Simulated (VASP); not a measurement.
# CaB2 (P6/mmm) in VASP: a series of runs

CaB2 is run at these levels: r2SCAN; tasks: single point.

Everything below comes from runs of VASP 6.6.1. Logs are shortened: lines on timing, memory, paths and dates and some standing lists are left out, and cuts for length are marked.

### Step 1. The cell of the first run

Symmetry: P6/mmm, No. 191, hexagonal system. Conventional cell: a = 3.228 Å, b = 3.228 Å, c = 4.054 Å, α = 90.00°, β = 90.00°, γ = 120.00°. Within 3.6 Å of Ca (site symmetry 6/mmm) lie 12 B at 2.75 Å and 6 Ca at 3.23 Å. Within 2.5 Å of B (site symmetry -6m2) lie 3 B at 1.86 Å.

### Step 2. Single point, r2SCAN

Contents of POSCAR:

```
CaB2
1.0
    3.2283828619      0.0000000000      0.0000000000
   -1.6141914310      2.7958615716      0.0000000000
    0.0000000000      0.0000000000      4.0537379295
Ca B
1 2
Direct
    0.0000000000      0.0000000000      0.0000000000
    0.3333333333      0.6666666667      0.5000000000
    0.6666666667      0.3333333333      0.5000000000
```

Contents of INCAR.step1:

```
PREC     = Accurate       # precision mode
ENCUT    = 550            # plane-wave cutoff, eV
ISMEAR   = 0              # smearing method
SIGMA    = 0.05           # smearing width, eV
LREAL    = F              # projectors in reciprocal space
LASPH    = T              # aspherical terms in the spheres
NELM     = 120            # most SCF steps
NBANDS   = 15             # bands
GGA      = PE             # functional
ALGO     = Normal         # electronic algorithm
EDIFF    = 1E-5           # SCF threshold, eV
LWAVE    = T              # write WAVECAR
LCHARG   = F              # write CHGCAR
GGA_COMPAT= F
```

Contents of INCAR.step2:

```
PREC     = Accurate       # precision mode
ENCUT    = 550            # plane-wave cutoff, eV
EDIFF    = 1E-6           # SCF threshold, eV
ISMEAR   = 0              # smearing method
SIGMA    = 0.05           # smearing width, eV
LREAL    = F              # projectors in reciprocal space
LASPH    = T              # aspherical terms in the spheres
NELM     = 120            # most SCF steps
ALGO     = Normal         # electronic algorithm
ISIF     = 2              # what is computed and relaxed
LWAVE    = F              # write WAVECAR
LCHARG   = T              # write CHGCAR
METAGGA  = R2SCAN         # meta-GGA
LMIXTAU  = T            
LELF     = T              # ELF
LVHAR    = T            
NBANDS   = 15             # bands
ISTART   = 1            
GGA_COMPAT= F
```

Contents of KPOINTS:

```
regular mesh
0
Gamma
  6 6 5
```

Potentials or basis: VASP PAW PBE potentials, release 64 (Ca_sv, B).

The run is started by

```
$ cat potpaw_PBE.64/Ca_sv/POTCAR potpaw_PBE.64/B/POTCAR > POTCAR
$ cp INCAR.step1 INCAR
$ mpirun -np 1 vasp_std > vasp.out
$ cp INCAR.step2 INCAR
$ mpirun -np 1 vasp_std > vasp.out
```

OUTCAR:

```text
PREC = Accurate
   ENCUT = 550
   EDIFF = 1E-6
   ISMEAR = 0
   LREAL = F
   LASPH = T
   NELM = 120
   ISIF = 2
   METAGGA = R2SCAN
   ISTART = 1

 ion  position               nearest neighbor table
   1  0.000  0.000  0.000-
   2  0.333  0.667  0.500-   3 1.86   3 1.86   3 1.86
   3  0.667  0.333  0.500-   2 1.86   2 1.86   2 1.86

  LATTYP: Found a hexagonal cell.
 ALAT       =     3.2283828619
 C/A-ratio  =     1.2556558819

  Lattice vectors:

 A1 = (   3.2283828619,   0.0000000000,   0.0000000000)
 A2 = (  -1.6141914310,   2.7958615716,   0.0000000000)
 A3 = (   0.0000000000,   0.0000000000,   4.0537379295)

Analysis of symmetry for initial positions (statically):
=====================================================================
 Subroutine PRICEL returns:
 Original cell was already a primitive cell.

 Routine SETGRP: Setting up the symmetry group for a
 hexagonal supercell.

 Subroutine GETGRP returns: Found 24 space group operations
 (whereof 24 operations were pure point group operations)
 out of a pool of 24 trial point group operations.

The static configuration has the point symmetry D_6h.

Analysis of symmetry for dynamics (positions and initial velocities):
=====================================================================
 Subroutine PRICEL returns:
 Original cell was already a primitive cell.

 Routine SETGRP: Setting up the symmetry group for a
 hexagonal supercell.

 Subroutine GETGRP returns: Found 24 space group operations
 (whereof 24 operations were pure point group operations)
 out of a pool of 24 trial point group operations.

The dynamic configuration has the point symmetry D_6h.

 Subroutine INISYM returns: Found 24 space group operations
 (whereof 24 operations are pure point group operations),
 and found     1 'primitive' translations

----------------------------------------------------------------------------------------

                                     Primitive cell

  volume of cell :      36.5895

  direct lattice vectors                    reciprocal lattice vectors
     3.228382862  0.000000000  0.000000000     0.309752605  0.178835750  0.000000000
    -1.614191431  2.795861572  0.000000000     0.000000000  0.357671499  0.000000000
     0.000000000  0.000000000  4.053737929     0.000000000  0.000000000  0.246685903

  length of vectors
[... 90 lines left out ...]
   PSTRESS=    0.0 pullay stress
   NELECT =      16.0000    total number of electrons
   NUPDOWN=      -1.0000    fix difference up-down
   EMIN   =  10.00;   EMAX   =-10.00  energy-range for DOS
   EFERMI =   0.00;   METHOD = LEGACY
   ISMEAR =     0;   SIGMA  =   0.05  broadening in eV -4-tet -1-fermi 0-gaus
   EFERMI_NEDOS =   21; number of points for ismear=-14 and -15
   IALGO  =     38    algorithm
   IMIX   =      4    mixing-type and parameters
     AMIX     =   0.40;   BMIX     =  1.00
     AMIX_MAG =   1.60;   BMIX_MAG =  1.00
  volume/ion in A,a.u.               =      12.20        82.31
  Fermi-wavevector in a.u.,A,eV,Ry     =   1.242594  2.348163 21.007949  1.544041
  Thomas-Fermi vector in A             =   2.376942
   LORBIT       =      0    0 simple, 1 ext, 2 COOP (PROOUT), +10 PAW based schemes
   METAGGA = R2SCAN    functional components
   LHFCALC =     F    Hartree Fock is set to
   AEXX    =    0.0000 exact exchange contribution
   IVDW    =     0    specifies the selected vdW correction
   LEPSILON=     F    determine dielectric tensor
   LRPA    =     F    only Hartree local field effects (RPA)
 non-spin polarized calculation
 Gauss-broadening in eV      SIGMA  =   0.05
  energy-cutoff  :      550.00
  volume of cell :       36.59
 maximum number of plane-waves:      1090
 NGX is ok and might be reduce to    28

 number of electron      16.0000001 magnetization

 Free energy of the ion-electron system (eV)
  ---------------------------------------------------
  ext. energy  EPLUGINS =         0.00000000
  ---------------------------------------------------
  free energy    TOTEN  =       -22.29432042 eV

  energy without entropy =      -22.29204474  energy(sigma->0) =      -22.29318258

 E-fermi :   4.6885     XC(G=0): -11.4227

 val. band max:        4.6421470714   @ k =   0.1667  -0.0000   0.2000
 cond. band min:       4.7231403466   @ k =   0.3333   0.3333   0.0000
 fundamental gap:      0.0809932752
 Fermi energy:         4.6884786042

 k-point     1 :       0.0000    0.0000    0.0000
  band No.  band energies     occupation
      1     -36.8359      2.00000
      2     -16.9343      2.00000
      3     -16.7715      2.00000
      4     -16.7715      2.00000
      5      -6.3898      2.00000
      6       2.7712      2.00000
      7       5.1228      0.00000
      8       5.1228      0.00000
      9       5.4366      0.00000
     10      10.4902      0.00000
     11      10.4902      0.00000
     12      11.3362      0.00000
     13      11.3362      0.00000
     14      11.8758      0.00000
[... 347 lines left out ...]
      2     -17.2755      2.00000
      3     -17.2755      2.00000
      4     -16.8273      2.00000
      5      -1.9151      2.00000
      6      -1.9151      2.00000
      7       1.0748      2.00000
      8       4.3788      2.00000
      9       4.3788      2.00000
     10      11.1574      0.00000
     11      11.2683      0.00000
     12      11.2683      0.00000
     13      12.7304      0.00000
     14      12.7304      0.00000
     15      13.7495      0.00000

------------------------ aborting loop because EDIFF is reached ----------------------------------------

  FORCE on cell =-STRESS in cart. coord.  units (eV):
  Direction    XX          YY          ZZ          XY          YZ          ZX
  --------------------------------------------------------------------------------------
  -------------------------------------------------------------------------------------
  Total        0.0875372      0.0875372      0.1983713     -0.0000000      0.0000000     -0.0000000
  in kB        3.8330708      3.8330708      8.6862628     -0.0000000      0.0000000     -0.0000000
  external PRESSURE =       5.4508014 kB  Pullay stress =       0.0000000 kB

 VOLUME and BASIS-vectors are now :
 -----------------------------------------------------------------------------
  energy-cutoff  :      550.00
  volume of cell :       36.59
      direct lattice vectors                 reciprocal lattice vectors
     3.228382862  0.000000000  0.000000000     0.309752605  0.178835750  0.000000000
    -1.614191431  2.795861572  0.000000000     0.000000000  0.357671499  0.000000000
     0.000000000  0.000000000  4.053737929     0.000000000  0.000000000  0.246685903

 POSITION                                       TOTAL-FORCE (eV/Angst)
 -----------------------------------------------------------------------------------
      0.00000      0.00000      0.00000         0.000000      0.000000     -0.000000
     -0.00000      1.86391      2.02687        -0.000000      0.000000     -0.000000
      1.61419      0.93195      2.02687         0.000000     -0.000000      0.000000
 -----------------------------------------------------------------------------------
    total drift:                               -0.000000      0.000000      0.000000

  FREE ENERGIE OF THE ION-ELECTRON SYSTEM (eV)
  ---------------------------------------------------
  free  energy   TOTEN  =       -22.2943204187 eV

  energy  without entropy=      -22.2920447427  energy(sigma->0) =      -22.29318258
```

OSZICAR.step1:

```text
N       E                     dE             d eps       ncg     rms          rms(c)
DAV:   1     0.902766545913E+02    0.90277E+02   -0.78817E+03   630   0.108E+03
DAV:   2    -0.136646148652E+02   -0.10394E+03   -0.98532E+02   735   0.259E+02
DAV:   3    -0.166132608019E+02   -0.29486E+01   -0.29022E+01   944   0.414E+01
DAV:   4    -0.167160416779E+02   -0.10278E+00   -0.10270E+00   792   0.645E+00
DAV:   5    -0.167172795204E+02   -0.12378E-02   -0.12378E-02   923   0.736E-01    0.551E+00
DAV:   6    -0.158218377693E+02    0.89544E+00   -0.90643E-01   777   0.600E+00    0.258E+00
DAV:   7    -0.157264116637E+02    0.95426E-01   -0.32973E-01   883   0.329E+00    0.835E-01
DAV:   8    -0.157285402344E+02   -0.21286E-02   -0.58391E-02   829   0.216E+00    0.253E-01
DAV:   9    -0.157258493291E+02    0.26909E-02   -0.11904E-02   808   0.890E-01    0.129E-01
DAV:  10    -0.157255853979E+02    0.26393E-03   -0.14251E-03   753   0.269E-01    0.602E-02
DAV:  11    -0.157256134627E+02   -0.28065E-04   -0.52876E-05   830   0.491E-02    0.499E-02
DAV:  12    -0.157255794794E+02    0.33983E-04   -0.11409E-04   821   0.993E-02    0.736E-03
DAV:  13    -0.157255795954E+02   -0.11604E-06   -0.65838E-06   404   0.216E-02
   1 F= -.15725580E+02 E0= -.15724368E+02  d E =-.242301E-02
```

Wall time 69 s (1 thread of Intel Xeon 8481C, shared host); peak memory 0.18 GiB.

Results:

| Property | Result |
| --- | --- |
| Free energy | -22.2943 eV |
| Pressure | 0.5 GPa |
| Band gap on the k mesh | zero (bands 8 and 9 overlap by 1.57 eV) |

Levels at points of the mesh, in eV from the Fermi level:
```csv
k point,band 6,band 7,band 8,band 9,band 10,band 11
"(0.00, 0.00, 0.00)",-1.92,0.43,0.43,0.75,5.80,5.80
"(0.50, 0.00, 0.00)",-6.70,-1.47,-1.20,1.22,3.33,5.64
```

Caveat: the k points lie up to 0.37 Å⁻¹ apart, too coarse for converged energies and pressures of a metal; the PAW data sets were made with another functional, which shifts forces and pressure a little.

### Step 3. Single point, r2SCAN

This run uses another cell than the first one, of 12.06 Å³/atom.

Contents of POSCAR:

```
CaB2
1.0
    3.2074023560      0.0000000000      0.0000000000
   -1.6037011780      2.7776919205      0.0000000000
    0.0000000000      0.0000000000      4.0622033402
Ca B
1 2
Direct
    0.0000000000      0.0000000000      0.0000000000
    0.3333333333      0.6666666667      0.5000000000
    0.6666666667      0.3333333333      0.5000000000
```

Contents of INCAR.step1:

```
SYSTEM = CaB2
ALGO = Normal
EDIFF = 1E-5
ENCUT = 550
GGA = PE
GGA_COMPAT = .False.
ISMEAR = 0
LASPH = .True.
LCHARG = .False.
LREAL = .False.
LWAVE = .True.
NBANDS = 15
NELM = 120
PREC = Accurate
SIGMA = 0.05
```

Contents of INCAR.step2:

```
SYSTEM = CaB2
ALGO = Normal
EDIFF = 1E-6
ENCUT = 550
GGA_COMPAT = .False.
ISIF = 2
ISMEAR = 0
ISTART = 1
LASPH = .True.
LCHARG = .True.
LELF = .True.
LMIXTAU = .True.
LREAL = .False.
LVHAR = .True.
LWAVE = .False.
METAGGA = R2SCAN
NBANDS = 15
NELM = 120
PREC = Accurate
SIGMA = 0.05
```

Contents of KPOINTS:

```
k-points
0
Gamma
  7 7 5
  0 0 0
```

Potentials or basis: VASP PAW PBE potentials, release 64 (Ca_sv, B).

The run is started by

```
$ cat potpaw_PBE.64/Ca_sv/POTCAR potpaw_PBE.64/B/POTCAR > POTCAR
$ cp INCAR.step1 INCAR
$ mpirun -np 1 vasp_std > vasp.out
$ cp INCAR.step2 INCAR
$ mpirun -np 1 vasp_std > vasp.out
```

It took 75 s on 1 thread of Intel Xeon 8481C, shared host; peak memory 0.18 GiB.

The run converged. Its results:

```yaml
Free_energy: -22.3002 eV
Pressure: 1.9 GPa
Band_gap_on_the_k_mesh: zero (bands 8 and 9 overlap by 1.30 eV)
```

Stress tensor (GPa, compression positive):
```
1.76 0.00 0.00
0.00 1.76 0.00
0.00 0.00 2.03
```

Levels at points of the mesh, in eV from the Fermi level:
```tsv
k point	band 4	band 5	band 6	band 7	band 8	band 9	band 10	band 11	band 12	band 13
(0.00, 0.00, 0.00)	-21.43	-11.27	-2.08	0.35	0.35	0.68	5.77	5.77	6.67	6.67
```

Caveat: the PAW data sets were made with another functional, which shifts forces and pressure a little.

The gap in the log of VASP goes by the Fermi energy; the results here count the filled bands.